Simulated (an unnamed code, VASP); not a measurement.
AlC in VASP and in the unnamed code

POSCAR

```
AlC
1.0
    3.0864892344      0.0000000000      0.0000000000
   -1.5432446172      2.6729780855      0.0000000000
    0.0000000000      0.0000000000     11.8980983274
Al C
4 4
Direct
    0.6666666667      0.3333333333      0.3979412654
    0.6666666667      0.3333333333      0.1020587346
    0.3333333333      0.6666666667      0.8979412654
    0.3333333333      0.6666666667      0.6020587346
    0.3333333333      0.6666666667      0.3060527721
    0.3333333333      0.6666666667      0.1939472279
    0.6666666667      0.3333333333      0.8060527721
    0.6666666667      0.3333333333      0.6939472279
```

The input INCAR.step1:

```
SYSTEM = AlC
ALGO = Normal
EDIFF = 1E-5
ENCUT = 660
GGA = PE
GGA_COMPAT = .False.
ISMEAR = 0
LASPH = .True.
LCHARG = .False.
LREAL = .False.
LWAVE = .True.
NBANDS = 24
NELM = 120
PREC = Accurate
SIGMA = 0.1
```

Contents of INCAR.step2:

```
SYSTEM = AlC
ALGO = Normal
EDIFF = 1E-6
ENCUT = 660
GGA_COMPAT = .False.
ISIF = 2
ISMEAR = 0
ISTART = 1
LASPH = .True.
LCHARG = .False.
LMIXTAU = .True.
LREAL = .False.
LWAVE = .False.
METAGGA = R2SCAN
NBANDS = 24
NELM = 120
PREC = Accurate
SIGMA = 0.1
```

File KPOINTS:

```
k-points
0
Gamma
  12 12 4
  0 0 0
```

Input for the unnamed code:

```yaml
crystal:
  lattice:
    - [3.0864892344, 0.0, 0.0]
    - [-1.5432446172, 2.6729780855, 0.0]
    - [0.0, 0.0, 11.8980983274]
  atoms:
    - { symbol: Al, position: [0.6666666667, 0.3333333333, 0.3979412654] }
    - { symbol: Al, position: [0.6666666667, 0.3333333333, 0.1020587346] }
    - { symbol: Al, position: [0.3333333333, 0.6666666667, 0.8979412654] }
    - { symbol: Al, position: [0.3333333333, 0.6666666667, 0.6020587346] }
    - { symbol: C, position: [0.3333333333, 0.6666666667, 0.3060527721] }
    - { symbol: C, position: [0.3333333333, 0.6666666667, 0.1939472279] }
    - { symbol: C, position: [0.6666666667, 0.3333333333, 0.8060527721] }
    - { symbol: C, position: [0.6666666667, 0.3333333333, 0.6939472279] }
basis:
  ecutwfc: 500
kpoints:
  mp_grid: { grid: [12, 12, 4] }
hamiltonian:
  xc: r2scan
scf:
  occupations: { method: gaussian, width: 0.1 }
output:
  forces: true
  stress: true
  eigenvalues: true
```

Alike in both runs: task single point; functional r2SCAN; k mesh 12 × 12 × 4; occupations gaussian, width 0.1 eV; no spin polarisation.

```csv
,VASP,unnamed code
version,VASP 6.6.1,unnamed code
potentials or method,"VASP PAW PBE potentials, release 64 (Al, C)","scalar-relativistic, plane waves, PAW"
plane-wave cutoff (eV),660,500
valence electrons in the cell,28,28
```

```tsv
	VASP	unnamed code	unnamed code less VASP
gap on the k mesh at the Fermi level (eV)	none	none	-
pressure (GPa)	-2.9	-2.6	+0.28
traceless stress, the component that is largest in VASP (GPa)	-0.30	-0.54	-0.234
rms of the force components (eV/Å)	0.071	0.096	+0.0252
```

VASP's potentials were made for PBE, not for r2SCAN. Atom by atom the forces differ by 0.050 eV/Å (rms over components). A gap of «none» marks a metal or a gap that the smearing closes.

Cost of the runs:

- unnamed code: 17 s of wall time on 1 thread of an Arm Neoverse V1, started by `dft run input.yaml --threads 1 --pin off --max-ram 2560MiB --backend cpu --events-out ev --progress --plain --runs-dir out`.

Each time is that of a single run on a shared host, so it is rough. A run may also have computed things that aren't shown. The unnamed code was a development build.
